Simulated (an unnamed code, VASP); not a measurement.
TaN: VASP beside the unnamed code

```
Ta N
1.0
    -0.21874    2.18744    2.15835
     1.96870    0.00000    1.93961
     2.18744    2.18744   -0.21874
Ta N
1 1
Direct
  0.50000 0.50000 0.50000
  0.00000 0.00000 0.00000
```

Change from the starting cell: engineering shear strain xz -0.2000, normal strain along z -0.0133.

Alike in both runs: task single point; functional PBEsol; k mesh 18 × 18 × 18; occupations gaussian, width 0.15 eV; no spin polarisation.

|  | VASP | unnamed code |
| --- | --- | --- |
| version | VASP 6.6.1 | unnamed code |
| potentials or method | VASP PAW PBE potentials, release 64 (Ta_pv, N) | scalar-relativistic, plane waves, PAW |
| plane-wave cutoff (eV) | 520 | 520 |
| valence electrons in the cell | 16 | 18 |

|  | VASP | unnamed code | unnamed code less VASP |
| --- | --- | --- | --- |
| gap on the k mesh at the Fermi level (eV) | none | none | - |
| pressure (GPa) | 11.3 | 10.0 | -1.38 |
| traceless stress, the component that is largest in VASP (GPa) | -13.27 | -13.09 | +0.177 |

VASP's potentials were made for PBE, not for PBEsol, and the unnamed code warns of the same on its side. A gap of «none» marks a metal or a gap that the smearing closes. VASP's potentials hold 16 valence electrons a cell and the unnamed code's 18, so a difference there can come from the potentials and not from the codes.

Neither program's run includes spin-orbit coupling.

Cost of the runs:

|  | VASP | unnamed code |
| --- | --- | --- |
| wall time | not given | 9.6 s |
| run on | 1 core | 1 thread |
| processor | AMD EPYC 9R45 (Zen 5) | AMD EPYC 9R45 (Zen 5) |
| launch command | `mpirun -np 1 vasp_std > vasp.out` | `dft run input.yaml --threads 1 --pin off --max-ram 2048MiB --backend cpu --events-out ev --progress --plain --runs-dir out` |

Each run was timed once on a shared host, so it is rough. A time includes anything else that the run computed. The unnamed code was a development build. These times show the scale of the cost.
